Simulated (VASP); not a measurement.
# BeHg (R-3m) in VASP: a series of runs

Runs on BeHg. Level: PBE. Tasks: single point, relaxation of cell and atoms.

Program: VASP 6.6.1. These are calculated values, not measurements. Logs are shortened: lines on timing, memory, paths and dates and some standing lists are left out, and cuts for length are marked.

## 1. The cell of the first run

It takes space group R-3m (No. 166, trigonal). Conventional cell: a = 3.154 Å, b = 3.154 Å, c = 11.343 Å, α = 90.00°, β = 90.00°, γ = 120.00°. Be (site symmetry -3m) has 6 Hg at 2.62 Å and 6 Be at 3.15 Å within 3.5 Å. Hg (site symmetry -3m) has 6 Be at 2.62 Å and 6 Hg at 3.15 Å within 3.5 Å.

## 2. Single point, PBE

The input, INCAR:

```
PREC = Accurate
ENCUT = 520
EDIFF = 1E-6
ISMEAR = 0
SIGMA = 0.1
LREAL = F
LASPH = T
NELM = 100
ALGO = Fast
ISIF = 2
LWAVE = F
LCHARG = F
GGA = PE
NBANDS = 14
```

The input, KPOINTS:

```
Automatic mesh
0
Gamma
  18 18 18
```

The input, POSCAR:

```
BeHg
1.0
    1.5770364849      0.9105024391      3.7811037802
   -1.5770364849      0.9105024391      3.7811037802
    0.0000000000     -1.8210048781      3.7811037802
Be Hg
1 1
Direct
    0.0000000000      0.0000000000      0.0000000000
    0.5000000000      0.5000000000      0.5000000000
```

Potentials or basis: VASP PAW PBE potentials, release 64 (Be, Hg).

Run with:

```console
$ cat potpaw_PBE.64/Be/POTCAR potpaw_PBE.64/Hg/POTCAR > POTCAR
$ mpirun -np 1 vasp_std > vasp.out
```

OUTCAR:

```text
PREC = Accurate
   ENCUT = 520
   EDIFF = 1E-6
   ISMEAR = 0
   LREAL = F
   LASPH = T
   NELM = 100
   ISIF = 2
   GGA = PE

 ion  position               nearest neighbor table
   1  0.000  0.000  0.000-   2 2.62   2 2.62   2 2.62   2 2.62   2 2.62   2 2.62
   2  0.500  0.500  0.500-   1 2.62   1 2.62   1 2.62   1 2.62   1 2.62   1 2.62

  LATTYP: Found a trigonal (rhomboedric) cell.
 ALAT       =     4.1967611992
 COS(alpha) =     0.7175868198

  Lattice vectors:

 A1 = (   1.5770364849,   0.9105024391,   3.7811037802)
 A2 = (  -1.5770364849,   0.9105024391,   3.7811037802)
 A3 = (   0.0000000000,  -1.8210048781,   3.7811037802)

Analysis of symmetry for initial positions (statically):
=====================================================================
 Subroutine PRICEL returns:
 Original cell was already a primitive cell.

 Routine SETGRP: Setting up the symmetry group for a
 trigonal (rhombohedral) supercell.

 Subroutine GETGRP returns: Found 12 space group operations
 (whereof 12 operations were pure point group operations)
 out of a pool of 12 trial point group operations.

The static configuration has the point symmetry D_3d.

Analysis of symmetry for dynamics (positions and initial velocities):
=====================================================================
 Subroutine PRICEL returns:
 Original cell was already a primitive cell.

 Routine SETGRP: Setting up the symmetry group for a
 trigonal (rhombohedral) supercell.

 Subroutine GETGRP returns: Found 12 space group operations
 (whereof 12 operations were pure point group operations)
 out of a pool of 12 trial point group operations.

The dynamic configuration has the point symmetry D_3d.

 Subroutine INISYM returns: Found 12 space group operations
 (whereof 12 operations are pure point group operations),
 and found     1 'primitive' translations

----------------------------------------------------------------------------------------

                                     Primitive cell

  volume of cell :      32.5756

  direct lattice vectors                    reciprocal lattice vectors
     1.577036485  0.910502439  3.781103780     0.317050369  0.183049116  0.088157679
    -1.577036485  0.910502439  3.781103780    -0.317050369  0.183049116  0.088157679
     0.000000000 -1.821004878  3.781103780     0.000000000 -0.366098232  0.088157679

  length of vectors
     4.196761199  4.196761199  4.196761199     0.376562999  0.376562999  0.376562999

  position of ions in fractional coordinates (direct lattice)
     0.000000000  0.000000000  0.000000000
     0.500000000  0.500000000  0.500000000

  ion indices of the primitive-cell ions
   primitive index   ion index
                 1           1
                 2           2

----------------------------------------------------------------------------------------

 KPOINTS: Automatic mesh

Automatic generation of k-mesh.
 Grid dimensions read from file:
 generate k-points for:   18   18   18

 Generating k-lattice:

  Cartesian coordinates                     Fractional coordinates (reciprocal lattice)
     0.017613909  0.010169395  0.004897649     0.055555556 -0.000000000  0.000000000
    -0.017613909  0.010169395  0.004897649    -0.000000000  0.055555556  0.000000000
     0.000000000 -0.020338791  0.004897649     0.000000000  0.000000000  0.055555556

  Length of vectors
     0.020920167  0.020920167  0.020920167

  Shift w.r.t. Gamma in fractional coordinates (k-lattice)
     0.000000000  0.000000000  0.000000000

 Subroutine IBZKPT returns following result:
 ===========================================

 Found    580 irreducible k-points:

 Following reciprocal coordinates:
            Coordinates               Weight
  0.000000  0.000000  0.000000      1.000000
  0.055556  0.000000  0.000000      6.000000
  0.111111  0.000000  0.000000      6.000000
  0.166667  0.000000  0.000000      6.000000
  0.222222 -0.000000  0.000000      6.000000
  0.277778  0.000000  0.000000      6.000000
[... 16 lines left out ...]
 -0.277778  0.055556 -0.000000     12.000000
 -0.222222  0.055556 -0.000000     12.000000
 [... further k-points ...]
   k-points           NKPTS =    580   k-points in BZ     NKDIM =    580   number of bands    NBANDS=     14
   number of dos      NEDOS =    301   number of ions     NIONS =      2
   total plane-waves  NPLWV =  32768
   dimension x,y,z NGX =    32 NGY =   32 NGZ =   32
   dimension x,y,z NGXF=    64 NGYF=   64 NGZF=   64
   ions per type =               1   1
   NGX,Y,Z   is equivalent  to a cutoff of  12.68, 12.68, 12.68 a.u.
   NGXF,Y,Z  is equivalent  to a cutoff of  25.35, 25.35, 25.35 a.u.
 SYSTEM =  unknown system
   PREC   = accura    normal or accurate (medium, high low for compatibility)
   ISTART =      0    job   : 0-new  1-cont  2-samecut
   ICHARG =      2    charge: 1-file 2-atom 10-const
   ISPIN  =      1    spin polarized calculation?
   LNONCOLLINEAR =      F non collinear calculations
   LSORBIT =      F    spin-orbit coupling
   LASPH  =      T    aspherical Exc in radial PAW
   ENCUT  =  520.0 eV  38.22 Ry    6.18 a.u.   7.80  7.80  7.80*2*pi/ulx,y,z
   NELM   =    100;   NELMIN=  2; NELMDL= -5     # of ELM steps
   EDIFF  = 0.1E-05   stopping-criterion for ELM
   LREAL  =      F    real-space projection
   EDIFFG = 0.1E-04   stopping-criterion for IOM
   NSW    =      0    number of steps for IOM
   IBRION =     -1    ionic relax: 0-MD 1-quasi-New 2-CG
   NFREE  =      0    steps in history (QN), initial steepest desc. (CG)
   ISIF   =      2    stress and relaxation
   ISYM   =      2    0-nonsym 1-usesym 2-fastsym
   POTIM  = 0.5000    time-step for ionic-motion
   TEBEG  =    0.0;   TEEND  =   0.0 temperature during run
   PSTRESS=    0.0 pullay stress
   NELECT =      14.0000    total number of electrons
   NUPDOWN=      -1.0000    fix difference up-down
   EMIN   =  10.00;   EMAX   =-10.00  energy-range for DOS
   EFERMI =   0.00;   METHOD = LEGACY
   ISMEAR =     0;   SIGMA  =   0.10  broadening in eV -4-tet -1-fermi 0-gaus
   EFERMI_NEDOS =   21; number of points for ismear=-14 and -15
   IALGO  =     68    algorithm
   IMIX   =      4    mixing-type and parameters
     AMIX     =   0.40;   BMIX     =  1.00
     AMIX_MAG =   1.60;   BMIX_MAG =  1.00
  volume/ion in A,a.u.               =      16.29       109.92
  Fermi-wavevector in a.u.,A,eV,Ry     =   1.235435  2.334634 20.766571  1.526300
  Thomas-Fermi vector in A             =   2.370085
   LORBIT       =      0    0 simple, 1 ext, 2 COOP (PROOUT), +10 PAW based schemes
   GGA     = PE    functional components
   LHFCALC =     F    Hartree Fock is set to
   AEXX    =    0.0000 exact exchange contribution
   IVDW    =     0    specifies the selected vdW correction
   LEPSILON=     F    determine dielectric tensor
   LRPA    =     F    only Hartree local field effects (RPA)
 non-spin polarized calculation
 RMM-DIIS sequential band-by-band and
 Gauss-broadening in eV      SIGMA  =   0.10
  energy-cutoff  :      520.00
  volume of cell :       32.58
 maximum number of plane-waves:       891
   NGX = 15   NGY = 15   NGZ = 15

 number of electron      14.0000000 magnetization

 Free energy of the ion-electron system (eV)
  ---------------------------------------------------
  ext. energy  EPLUGINS =         0.00000000
  ---------------------------------------------------
  free energy    TOTEN  =        -2.81453463 eV

  energy without entropy =       -2.81112207  energy(sigma->0) =       -2.81282835

 E-fermi :   4.0576     XC(G=0): -10.7821

 val. band max:        4.0496359378   @ k =  -0.3333  -0.3889   0.2778
 cond. band min:       4.0712167730   @ k =  -0.3333   0.3333   0.1111
 fundamental gap:      0.0215808352
 Fermi energy:         4.0576159014

 k-point     1 :       0.0000    0.0000    0.0000
  band No.  band energies     occupation
      1      -5.9950      2.00000
      2      -4.1636      2.00000
      3      -3.5936      2.00000
      4      -3.5936      2.00000
      5      -2.9984      2.00000
      6      -2.9984      2.00000
      7       3.6226      2.00000
      8       8.5216      0.00000
      9      10.7330      0.00000
     10      10.7330      0.00000
     11      16.0481      0.00000
     12      19.2591      0.00000
     13      19.6693      0.00000
     14      19.7079      0.00000

 k-point     2 :       0.0556    0.0000    0.0000
  band No.  band energies     occupation
      1      -5.9217      2.00000
      2      -4.1419      2.00000
      3      -3.6125      2.00000
      4      -3.5612      2.00000
      5      -3.0413      2.00000
      6      -3.0088      2.00000
      7       3.7055      2.00000
      8       8.5720      0.00000
      9      10.5179      0.00000
     10      10.7038      0.00000
     11      15.9196      0.00000
     12      18.2141      0.00000
     13      19.0341      0.00000
     14      19.3013      0.00000

 k-point     3 :       0.1111    0.0000    0.0000
  band No.  band energies     occupation
      1      -5.7067      2.00000
      2      -4.0827      2.00000
      3      -3.6590      2.00000
      4      -3.4671      2.00000
      5      -3.1577      2.00000
      6      -3.0384      2.00000
      7       3.9384      1.90809
      8       8.7265      0.00000
      9       9.8989      0.00000
     10      10.6250      0.00000
     11      15.4547      0.00000
     12      17.1905      0.00000
     13      17.9045      0.00000
     14      18.2744      0.00000
[... 324 lines left out ...]
 k-point    23 :      -0.2778    0.0556   -0.0000
  band No.  band energies     occupation
      1      -4.5322      2.00000
      2      -4.0783      2.00000
      3      -3.6328      2.00000
      4      -3.2694      2.00000
      5      -3.1135      2.00000
      6      -2.5889      2.00000
      7       5.0140      0.00000
      8       6.6822      0.00000
      9       9.7691      0.00000
     10       9.9995      0.00000
     11      11.1628      0.00000
     12      13.8731      0.00000
     13      14.7197      0.00000
     14      17.5095      0.00000

 k-point    24 :      -0.2222    0.0556   -0.0000
  band No.  band energies     occupation
      1      -4.7602      2.00000
      2      -4.0266      2.00000
      3      -3.5974      2.00000
      4      -3.4873      2.00000
      5      -3.1858      2.00000
      6      -2.9126      2.00000
      7       5.1207      0.00000
      8       7.3918      0.00000
      9       9.3635      0.00000
     10       9.9838      0.00000
     11      12.4653      0.00000
     12      14.6376      0.00000
     13      15.1667      0.00000
     14      17.9448      0.00000

 [... further k-points ...]

------------------------ aborting loop because EDIFF is reached ----------------------------------------

  FORCE on cell =-STRESS in cart. coord.  units (eV):
  Direction    XX          YY          ZZ          XY          YZ          ZX
  --------------------------------------------------------------------------------------
  -------------------------------------------------------------------------------------
  Total        0.1006546      0.1006546      0.0754177      0.0000000      0.0000000      0.0000000
  in kB        4.9505291      4.9505291      3.7092915      0.0000000      0.0000000      0.0000000
  external PRESSURE =       4.5367832 kB  Pullay stress =       0.0000000 kB

 VOLUME and BASIS-vectors are now :
 -----------------------------------------------------------------------------
  energy-cutoff  :      520.00
  volume of cell :       32.58
      direct lattice vectors                 reciprocal lattice vectors
     1.577036485  0.910502439  3.781103780     0.317050369  0.183049116  0.088157679
    -1.577036485  0.910502439  3.781103780    -0.317050369  0.183049116  0.088157679
     0.000000000 -1.821004878  3.781103780     0.000000000 -0.366098232  0.088157679

 POSITION                                       TOTAL-FORCE (eV/Angst)
 -----------------------------------------------------------------------------------
      0.00000      0.00000      0.00000         0.000000      0.000000     -0.000000
      0.00000      0.00000      5.67166        -0.000000     -0.000000      0.000000
 -----------------------------------------------------------------------------------
    total drift:                               -0.000000      0.000000      0.000000

  FREE ENERGIE OF THE ION-ELECTRON SYSTEM (eV)
  ---------------------------------------------------
  free  energy   TOTEN  =        -2.8145346275 eV

  energy  without entropy=       -2.8111220745  energy(sigma->0) =       -2.81282835
```

Wall time 2.9 min (1 thread of Intel Xeon Platinum 8259CL at 2.50GHz (Skylake/Cascade Lake), shared host); peak memory 0.41 GiB.

Results:

```
Free energy            : -2.8145 eV
Pressure               : 0.5 GPa
Band gap on the k mesh : zero (bands 7 and 8 overlap by 2.89 eV)
```

Stress tensor (GPa, compression positive):
```
0.50 0.00 0.00
0.00 0.50 0.00
0.00 0.00 0.37
```

Levels at points of the mesh, in eV from the Fermi level:
```csv
k point,band 5,band 6,band 7,band 8,band 9,band 10
"(0.00, 0.00, 0.00)",-7.06,-7.06,-0.44,4.46,6.68,6.68
"(0.50, 0.00, 0.00)",-6.41,-3.63,-3.34,3.62,4.19,6.21
"(0.50, 0.50, 0.00)",-6.41,-3.25,-2.17,-0.90,3.33,3.50
"(0.50, 0.50, 0.50)",-7.01,-6.77,-6.01,7.71,7.71,10.92
```

Caveat: spin-orbit coupling is left out, which moves the levels of the heavy elements.

## 3. Relaxation of cell and atoms, PBE

This run uses another cell than the first one, of 16.82 Å³/atom.

The input, INCAR:

```
SYSTEM = BeHg
PREC = Accurate
ENCUT = 600
EDIFF = 1E-7
ISMEAR = 0
SIGMA = 0.1
LREAL = .False.
LASPH = .True.
NELM = 100
ALGO = Fast
ISIF = 3
LWAVE = .False.
LCHARG = .False.
GGA = PE
IBRION = 2
NSW = 100
EDIFFG = -0.01
```

The input, KPOINTS:

```
Automatic mesh
0
Gamma
  18 18 18
  0 0 0
```

The input, POSCAR:

```
BeHg
1.0
    1.7171577094      0.9914014658      3.2927547074
   -1.7171577094      0.9914014658      3.2927547074
    0.0000000000     -1.9828029316      3.2927547074
Be Hg
1 1
Direct
    0.0000000000      0.0000000000      0.0000000000
    0.5000000000      0.5000000000      0.5000000000
```

Potentials or basis: VASP PAW PBE potentials, release 64 (Be, Hg).

Run with:

```console
$ cat potpaw_PBE.64/Be/POTCAR potpaw_PBE.64/Hg/POTCAR > POTCAR
$ mpirun -np 1 vasp_std > vasp.out
```

Run time: 29 min. Hardware: 1 thread of Intel Xeon Platinum 8259CL at 2.50GHz (Skylake/Cascade Lake), shared host; peak memory 0.49 GiB.

It converged, with:

| Property | Result |
| --- | --- |
| Free energy | -2.8139 eV |
| Relaxed volume | 16.39 Å³/atom |
| Relaxed cell | a = 4.194 Å, b = 4.194 Å, c = 4.194 Å, α = 44.37°, β = 44.37°, γ = 44.37° |
| Space group after relaxing (to 0.1 Å) | R-3m (No. 166) |
| Energy gained by relaxing | 20.8 meV/atom |
| Ionic steps | 19 |
| Pressure after relaxing | -0.1 GPa |
| Band gap on the k mesh | zero (bands 7 and 8 overlap by 2.92 eV) |

Step by step:
```tsv
step	energy change (eV)	largest force (eV/Å)	pressure (GPa)	volume (Å³)
1	0.0000	0.0000	0.18	33.63
2	-0.0026	0.0000	-0.06	33.72
3	-0.0085	0.0000	-0.84	33.98
4	-0.0153	0.0000	-2.23	34.45
5	-0.0165	0.0000	-2.22	34.41
6	-0.0198	0.0000	-2.13	34.30
7	-0.0264	0.0000	-1.90	34.06
8	-0.0361	0.0000	-1.37	33.55
9	-0.0327	0.0000	0.39	32.41
10	-0.0402	0.0000	-0.97	33.22
11	-0.0406	0.0000	-0.69	33.03
12	-0.0406	0.0000	-0.82	33.11
13	-0.0407	0.0000	-0.78	33.08
14	-0.0413	0.0000	-0.48	32.96
15	-0.0415	0.0000	-0.16	32.85
16	-0.0415	0.0000	-0.18	32.86
17	-0.0415	0.0000	-0.21	32.87
18	-0.0415	0.0000	-0.15	32.84
19	-0.0416	0.0000	-0.06	32.79
```

Final structure:
```yaml
crystal:
  lattice:
    - [1.58359, 0.91429, 3.77451]
    - [-1.58359, 0.91429, 3.77451]
    - [0.00000, -1.82858, 3.77451]
  atoms:
    - { symbol: Be, position: [0.00000, 0.00000, 0.00000] }
    - { symbol: Hg, position: [0.50000, 0.50000, 0.50000] }
```

Levels at points of the mesh, in eV from the Fermi level:
```
           k point  band 3  band 4  band 5  band 6  band 7  band 8  band 9  band 10  band 11
(0.00, 0.00, 0.00)   -7.62   -7.62   -7.05   -7.05   -0.36    4.53    6.60     6.60    11.94
(0.50, 0.00, 0.00)   -7.42   -7.40   -6.41   -3.62   -3.36    3.66    4.20     6.17     8.65
(0.50, 0.50, 0.00)   -7.17   -7.03   -6.41   -3.22   -2.20   -0.87    3.31     3.44    10.02
(0.50, 0.50, 0.50)   -7.68   -7.00   -7.00   -6.73   -5.96    7.64    7.64    10.92    11.35
```

Caveat: spin-orbit coupling is left out, which moves the levels of the heavy elements.

The gap in the log of VASP goes by the Fermi energy; the results here count the filled bands.